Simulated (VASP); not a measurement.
# Ga3AsP2 (Imm2) in VASP: further runs

The runs below take Ga3AsP2 through single point, with PBE.

Program: VASP 6.6.1. These are calculated values, not measurements. Logs are shortened: lines on timing, memory, paths and dates and some standing lists are left out, and cuts for length are marked.

## Step 1: The cell of the first run

The structure is orthorhombic, space group Imm2 (No. 44). Conventional cell: a = 3.904 Å, b = 11.712 Å, c = 5.522 Å, α = 90.00°, β = 90.00°, γ = 90.00°. Within 3.1 Å of P (site symmetry m) lie 4 Ga at 2.36 to 2.37 Å. Within 3.1 Å of Ga (site symmetry m) lie 3 P at 2.36 to 2.37 Å and 1 As at 2.45 Å. Within 3.1 Å of Ga (site symmetry mm2) lie 2 P at 2.36 Å and 2 As at 2.43 Å. As (site symmetry mm2) has 4 Ga at 2.43 to 2.45 Å within 3.2 Å.

## Step 2: Single point, PBE

Input file INCAR:

```
  PREC = Accurate
  ENCUT = 520
  EDIFF = 1E-7
  ISMEAR = 0
  SIGMA = 0.01
  LREAL = F
  LASPH = T
  NELM = 80
  ALGO = Normal
  ISIF = 2
  LWAVE = F
  LCHARG = T
  GGA = PE
  LELF = T
  LVHAR = T
  NBANDS = 36
```

Input file KPOINTS:

```
regular mesh
0
Gamma
  8 8 8
```

Input file POSCAR:

```
Ga3AsP2
1.0
   -1.9520172783      5.8562302345      2.7607697343
    1.9520172783     -5.8562302345      2.7607697343
    1.9520172783      5.8562302345     -2.7607697343
P Ga As
2 3 1
Direct
    0.3329121562      0.0003232283      0.3325889280
    0.6677343003      0.0003232283      0.6674110720
    0.5733769432      0.7443968034      0.8289801399
    0.9154166635      0.7443968034      0.1710198601
    0.2613419862      0.7613419862      0.5000000000
   -0.0007820495     -0.0007820495      0.0000000000
```

Potentials or basis: VASP PAW PBE potentials, release 64 (P, Ga_d, As).

Launch:

```
> cat potpaw_PBE.64/P/POTCAR potpaw_PBE.64/Ga_d/POTCAR potpaw_PBE.64/As/POTCAR > POTCAR
> mpirun -np 1 vasp_std > vasp.out
```

OUTCAR:

```text
PREC = Accurate
   ENCUT = 520
   EDIFF = 1E-7
   ISMEAR = 0
   LREAL = F
   LASPH = T
   NELM = 80
   ISIF = 2
   GGA = PE

 ion  position               nearest neighbor table
   1  0.333  0.000  0.333-   4 2.36   5 2.36   3 2.37   3 2.37
   2  0.668  0.000  0.667-   3 2.36   5 2.36   4 2.37   4 2.37
   3  0.573  0.744  0.829-   2 2.36   1 2.37   1 2.37   6 2.45
   4  0.915  0.744  0.171-   1 2.36   2 2.37   2 2.37   6 2.45
   5  0.261  0.761  0.500-   2 2.36   1 2.36   6 2.43   6 2.43
   6  0.999  0.999  0.000-   5 2.43   5 2.43   4 2.45   3 2.45

  LATTYP: Found a body centered orthorhombic cell.
 ALAT       =     3.9040345566
 B/A-ratio  =     1.4143162384
 C/A-ratio  =     3.0000913924

  Lattice vectors:

 A1 = (  -1.9520172783,   5.8562302345,  -2.7607697343)
 A2 = (   1.9520172783,   5.8562302345,   2.7607697343)
 A3 = (   1.9520172783,  -5.8562302345,  -2.7607697343)

Analysis of symmetry for initial positions (statically):
=====================================================================
 Subroutine PRICEL returns:
 Original cell was already a primitive cell.

 Routine SETGRP: Setting up the symmetry group for a
 body centered orthorhombic supercell.

 Subroutine GETGRP returns: Found  4 space group operations
 (whereof  4 operations were pure point group operations)
 out of a pool of  8 trial point group operations.

The static configuration has the point symmetry C_2v.

Analysis of symmetry for dynamics (positions and initial velocities):
=====================================================================
 Subroutine PRICEL returns:
 Original cell was already a primitive cell.

 Routine SETGRP: Setting up the symmetry group for a
 body centered orthorhombic supercell.

 Subroutine GETGRP returns: Found  4 space group operations
 (whereof  4 operations were pure point group operations)
 out of a pool of  8 trial point group operations.

The dynamic configuration has the point symmetry C_2v.

 Subroutine INISYM returns: Found  4 space group operations
 (whereof  4 operations are pure point group operations),
 and found     1 'primitive' translations

----------------------------------------------------------------------------------------

                                     Primitive cell

  volume of cell :     126.2385

  direct lattice vectors                    reciprocal lattice vectors
    -1.952017278  5.856230234  2.760769734     0.000000000  0.085379157  0.181108911
     1.952017278 -5.856230234  2.760769734     0.256145274  0.000000000  0.181108911
     1.952017278  5.856230234 -2.760769734     0.256145274  0.085379157  0.000000000

  length of vectors
     6.762222530  6.762222530  6.762222530     0.200224969  0.313705019  0.270000003

  position of ions in fractional coordinates (direct lattice)
     0.332912156  0.000323228  0.332588928
     0.667734300  0.000323228  0.667411072
     0.573376943  0.744396803  0.828980140
     0.915416663  0.744396803  0.171019860
     0.261341986  0.761341986  0.500000000
     0.999217950  0.999217950  0.000000000

  ion indices of the primitive-cell ions
   primitive index   ion index
                 1           1
                 2           2
                 3           3
                 4           4
                 5           5
                 6           6

----------------------------------------------------------------------------------------

 KPOINTS: regular mesh

Automatic generation of k-mesh.
 Grid dimensions read from file:
 generate k-points for:    8    8    8

 Generating k-lattice:

  Cartesian coordinates                     Fractional coordinates (reciprocal lattice)
     0.000000000  0.010672395  0.022638614     0.125000000 -0.000000000  0.000000000
     0.032018159  0.000000000  0.022638614     0.000000000  0.125000000  0.000000000
     0.032018159  0.010672395  0.000000000     0.000000000 -0.000000000  0.125000000

  Length of vectors
     0.025028121  0.039213127  0.033750000

  Shift w.r.t. Gamma in fractional coordinates (k-lattice)
     0.000000000  0.000000000  0.000000000

 Subroutine IBZKPT returns following result:
 ===========================================

 Found     95 irreducible k-points:

 Following reciprocal coordinates:
            Coordinates               Weight
  0.000000  0.000000  0.000000      1.000000
  0.125000 -0.000000  0.000000      4.000000
  0.250000 -0.000000  0.000000      4.000000
  0.375000  0.000000 -0.000000      4.000000
  0.500000 -0.000000  0.000000      2.000000
  0.000000  0.125000  0.000000      4.000000
[... 16 lines left out ...]
  0.125000  0.375000  0.000000      8.000000
  0.250000  0.375000  0.000000      8.000000
 [... further k-points ...]
   k-points           NKPTS =     95   k-points in BZ     NKDIM =     95   number of bands    NBANDS=     36
   number of dos      NEDOS =    301   number of ions     NIONS =      6
   total plane-waves  NPLWV = 125000
   dimension x,y,z NGX =    50 NGY =   50 NGZ =   50
   dimension x,y,z NGXF=   100 NGYF=  100 NGZF=  100
   ions per type =               2   3   1
   NGX,Y,Z   is equivalent  to a cutoff of  12.29, 12.29, 12.29 a.u.
   NGXF,Y,Z  is equivalent  to a cutoff of  24.58, 24.58, 24.58 a.u.
 SYSTEM =  unknown system
   PREC   = accura    normal or accurate (medium, high low for compatibility)
   ISTART =      0    job   : 0-new  1-cont  2-samecut
   ICHARG =      2    charge: 1-file 2-atom 10-const
   ISPIN  =      1    spin polarized calculation?
   LNONCOLLINEAR =      F non collinear calculations
   LSORBIT =      F    spin-orbit coupling
   LASPH  =      T    aspherical Exc in radial PAW
   ENCUT  =  520.0 eV  38.22 Ry    6.18 a.u.  12.57 12.57 12.57*2*pi/ulx,y,z
   NELM   =     80;   NELMIN=  2; NELMDL= -5     # of ELM steps
   EDIFF  = 0.1E-06   stopping-criterion for ELM
   LREAL  =      F    real-space projection
   EDIFFG = 0.1E-05   stopping-criterion for IOM
   NSW    =      0    number of steps for IOM
   IBRION =     -1    ionic relax: 0-MD 1-quasi-New 2-CG
   NFREE  =      0    steps in history (QN), initial steepest desc. (CG)
   ISIF   =      2    stress and relaxation
   ISYM   =      2    0-nonsym 1-usesym 2-fastsym
   POTIM  = 0.5000    time-step for ionic-motion
   TEBEG  =    0.0;   TEEND  =   0.0 temperature during run
   PSTRESS=    0.0 pullay stress
   NELECT =      54.0000    total number of electrons
   NUPDOWN=      -1.0000    fix difference up-down
   EMIN   =  10.00;   EMAX   =-10.00  energy-range for DOS
   EFERMI =   0.00;   METHOD = LEGACY
   ISMEAR =     0;   SIGMA  =   0.01  broadening in eV -4-tet -1-fermi 0-gaus
   EFERMI_NEDOS =   21; number of points for ismear=-14 and -15
   IALGO  =     38    algorithm
   IMIX   =      4    mixing-type and parameters
     AMIX     =   0.40;   BMIX     =  1.00
     AMIX_MAG =   1.60;   BMIX_MAG =  1.00
  volume/ion in A,a.u.               =      21.04       141.98
  Fermi-wavevector in a.u.,A,eV,Ry     =   1.233508  2.330993 20.701847  1.521543
  Thomas-Fermi vector in A             =   2.368236
   LORBIT       =      0    0 simple, 1 ext, 2 COOP (PROOUT), +10 PAW based schemes
   GGA     = PE    functional components
   LHFCALC =     F    Hartree Fock is set to
   AEXX    =    0.0000 exact exchange contribution
   IVDW    =     0    specifies the selected vdW correction
   LEPSILON=     F    determine dielectric tensor
   LRPA    =     F    only Hartree local field effects (RPA)
 non-spin polarized calculation
 Gauss-broadening in eV      SIGMA  =   0.01
  energy-cutoff  :      520.00
  volume of cell :      126.24
 maximum number of plane-waves:      3434
   NGX = 25   NGY = 25   NGZ = 25

 number of electron      53.9999998 magnetization

 Free energy of the ion-electron system (eV)
  ---------------------------------------------------
  ext. energy  EPLUGINS =         0.00000000
  ---------------------------------------------------
  free energy    TOTEN  =       -26.46260016 eV

  energy without entropy =      -26.46260016  energy(sigma->0) =      -26.46260016

 E-fermi :   4.4781     XC(G=0):  -9.7449

 val. band max:        4.4279331257   @ k =   0.0000   0.0000   0.0000
 cond. band min:       5.7422122735   @ k =   0.0000   0.0000   0.0000
 fundamental gap:      1.3142791477
 Fermi energy:         4.4781284805

 k-point     1 :       0.0000    0.0000    0.0000
  band No.  band energies     occupation
      1     -10.3553      2.00000
      2     -10.3496      2.00000
      3     -10.2646      2.00000
      4     -10.2645      2.00000
      5     -10.2586      2.00000
      6     -10.2248      2.00000
[... 28 lines left out ...]
     35      10.3844      0.00000
     36      11.6345      0.00000

 k-point     2 :       0.1250   -0.0000    0.0000
  band No.  band energies     occupation
      1     -10.3554      2.00000
      2     -10.3473      2.00000
      3     -10.2663      2.00000
      4     -10.2626      2.00000
      5     -10.2609      2.00000
      6     -10.2272      2.00000
[... 28 lines left out ...]
     35       9.9855      0.00000
     36      10.9007      0.00000

 k-point     3 :       0.2500   -0.0000    0.0000
  band No.  band energies     occupation
      1     -10.3526      2.00000
      2     -10.3438      2.00000
      3     -10.2810      2.00000
      4     -10.2576      2.00000
      5     -10.2569      2.00000
      6     -10.2330      2.00000
[... 28 lines left out ...]
     35       9.3264      0.00000
     36       9.9899      0.00000

 k-point     4 :       0.3750    0.0000   -0.0000
  band No.  band energies     occupation
      1     -10.3464      2.00000
      2     -10.3399      2.00000
      3     -10.3002      2.00000
      4     -10.2517      2.00000
      5     -10.2514      2.00000
      6     -10.2396      2.00000
[... 28 lines left out ...]
     35       9.8897      0.00000
     36       9.9714      0.00000

 k-point     5 :       0.5000   -0.0000    0.0000
  band No.  band energies     occupation
      1     -10.3441      2.00000
      2     -10.3340      2.00000
      3     -10.3123      2.00000
      4     -10.2492      2.00000
      5     -10.2463      2.00000
      6     -10.2447      2.00000
[... 655 lines left out ...]
 k-point    22 :      -0.0000    0.3750    0.0000
  band No.  band energies     occupation
      1     -10.3537      2.00000
      2     -10.3534      2.00000
      3     -10.3234      2.00000
      4     -10.2460      2.00000
      5     -10.2440      2.00000
      6     -10.2291      2.00000
[... 28 lines left out ...]
     35      11.2352      0.00000
     36      11.3029      0.00000

 k-point    23 :       0.1250    0.3750    0.0000
  band No.  band energies     occupation
      1     -10.3523      2.00000
      2     -10.3488      2.00000
      3     -10.3280      2.00000
      4     -10.2454      2.00000
      5     -10.2434      2.00000
      6     -10.2296      2.00000
[... 28 lines left out ...]
     35       9.9279      0.00000
     36      10.5330      0.00000

 k-point    24 :       0.2500    0.3750    0.0000
  band No.  band energies     occupation
      1     -10.3551      2.00000
      2     -10.3480      2.00000
      3     -10.3305      2.00000
      4     -10.2427      2.00000
      5     -10.2401      2.00000
      6     -10.2307      2.00000
[... 28 lines left out ...]
     35       9.8749      0.00000
     36      10.1117      0.00000

 [... further k-points ...]
[... 5 lines left out ...]
  --------------------------------------------------------------------------------------
  -------------------------------------------------------------------------------------
  Total        2.0791132      2.0757538      2.0817772      0.0000000      0.0000000      0.0000000
  in kB       26.3874091     26.3447725     26.4212193      0.0000000      0.0000000      0.0000000
  external PRESSURE =      26.3844670 kB  Pullay stress =       0.0000000 kB

 VOLUME and BASIS-vectors are now :
 -----------------------------------------------------------------------------
  energy-cutoff  :      520.00
  volume of cell :      126.24
      direct lattice vectors                 reciprocal lattice vectors
    -1.952017278  5.856230234  2.760769734     0.000000000  0.085379157  0.181108911
     1.952017278 -5.856230234  2.760769734     0.256145274  0.000000000  0.181108911
     1.952017278  5.856230234 -2.760769734     0.256145274  0.085379157  0.000000000

 POSITION                                       TOTAL-FORCE (eV/Angst)
 -----------------------------------------------------------------------------------
      0.00000      3.89543      0.00178        -0.000000     -0.000590      0.004562
      0.00000      7.81703      0.00178         0.000000      0.000590      0.004562
      1.95202      3.85317      1.34945        -0.000000     -0.046351     -0.033980
      0.00000      2.00306      4.11022         0.000000      0.046351     -0.033980
      1.95202      0.00000      1.44301         0.000000      0.000000      0.072980
      0.00000      0.00000      5.51722         0.000000      0.000000     -0.014143
 -----------------------------------------------------------------------------------
    total drift:                                0.000001     -0.000001      0.000473

  FREE ENERGIE OF THE ION-ELECTRON SYSTEM (eV)
  ---------------------------------------------------
  free  energy   TOTEN  =       -26.4626001594 eV

  energy  without entropy=      -26.4626001594  energy(sigma->0) =      -26.46260016
```

It took 5.8 min on 1 thread of Intel Xeon 6975P-C (Granite Rapids), shared host; peak memory 0.6 GiB.

What came out:

```yaml
Free_energy: -26.4626 eV
Pressure: 2.6 GPa
Largest_force: 0.073 eV/Å
Band_gap_on_the_k_mesh: 1.31 eV, direct
```

Forces on the atoms (eV/Å):
```
P    0.000 -0.001  0.005
P    0.000  0.001  0.005
Ga   0.000 -0.046 -0.034
Ga   0.000  0.046 -0.034
Ga   0.000  0.000  0.073
As   0.000  0.000 -0.014
```

Levels at points of the mesh, in eV from the valence-band top:
```tsv
k point	band 23	band 24	band 25	band 26	band 27	band 28	band 29	band 30	band 31	band 32
(0.00, 0.00, 0.00)	-2.18	-1.84	-0.06	-0.05	0.00	1.31	2.18	2.55	3.78	3.79
(0.50, 0.00, 0.00)	-1.79	-1.77	-1.61	-1.16	-0.98	1.38	2.53	2.76	3.96	4.11
(0.00, 0.50, 0.00)	-3.69	-2.58	-2.44	-1.17	-1.16	1.38	3.74	3.79	4.35	4.49
(0.50, 0.50, 0.00)	-3.28	-2.72	-2.70	-2.18	-1.96	1.53	1.72	3.51	3.52	4.09
(0.50, 0.50, 0.50)	-2.70	-2.15	-2.09	-0.77	-0.31	1.53	1.69	2.86	3.08	4.53
```

## Step 3: Single point, PBE (volume changed by +6%)

Input file INCAR:

```
  PREC = Accurate
  ENCUT = 520
  EDIFF = 1E-6
  ISMEAR = 0
  SIGMA = 0.01
  LREAL = F
  LASPH = T
  NELM = 100
  ALGO = Normal
  ISIF = 2
  LWAVE = F
  LCHARG = F
  GGA = PE
  NBANDS = 36
```

Input file KPOINTS:

```
Automatic mesh
0
Gamma
  6 6 6
```

Input file POSCAR:

```
Ga3AsP2
1.0
   -2.0126503580      6.0381305217      2.8466018872
    2.0126503580     -6.0381305217      2.8466018872
    2.0126503580      6.0381305217     -2.8466018872
P Ga As
2 3 1
Direct
    0.3328875926      0.0003382932      0.3325492994
    0.6677889939      0.0003382932      0.6674507006
    0.5727725954      0.7440926432      0.8286799522
    0.9154126911      0.7440926432      0.1713200478
    0.2619507998      0.7619507998      0.5000000000
   -0.0008126727     -0.0008126727      0.0000000000
```

Potentials or basis: VASP PAW PBE potentials, release 64 (P, Ga_d, As).

Launch:

```
> cat potpaw_PBE.64/P/POTCAR potpaw_PBE.64/Ga_d/POTCAR potpaw_PBE.64/As/POTCAR > POTCAR
> mpirun -np 1 vasp_std > vasp.out
```

Wall time 8.4 min (1 thread of Intel Xeon 6975P-C, shared host); peak memory 0.52 GiB.

Results (log left out):

- Free energy: -26.3997 eV
- Pressure: -3.5 GPa
- Largest force: 0.028 eV/Å
- Band gap on the k mesh: 0.59 eV, direct

Forces on the atoms (eV/Å):
```
P    0.000 -0.006 -0.014
P    0.000  0.006 -0.014
Ga   0.000 -0.013  0.004
Ga   0.000  0.013  0.004
Ga   0.000  0.000 -0.007
As   0.000  0.000  0.028
```

Stress tensor (GPa, compression positive):
```
-3.49  0.00  0.00
 0.00 -3.56  0.00
 0.00  0.00 -3.59
```

Levels at points of the mesh, in eV from the valence-band top:
```tsv
k point	band 25	band 26	band 27	band 28	band 29	band 30
(0.00, 0.00, 0.00)	-0.06	-0.06	0.00	0.59	2.17	2.54
(0.50, 0.00, 0.00)	-1.44	-1.04	-0.84	1.11	2.40	2.61
(0.00, 0.50, 0.00)	-2.15	-1.04	-1.03	1.11	3.47	3.52
(0.50, 0.50, 0.00)	-2.40	-1.94	-1.72	1.69	1.76	3.31
(0.50, 0.50, 0.50)	-1.84	-0.71	-0.26	1.69	1.72	2.47
```
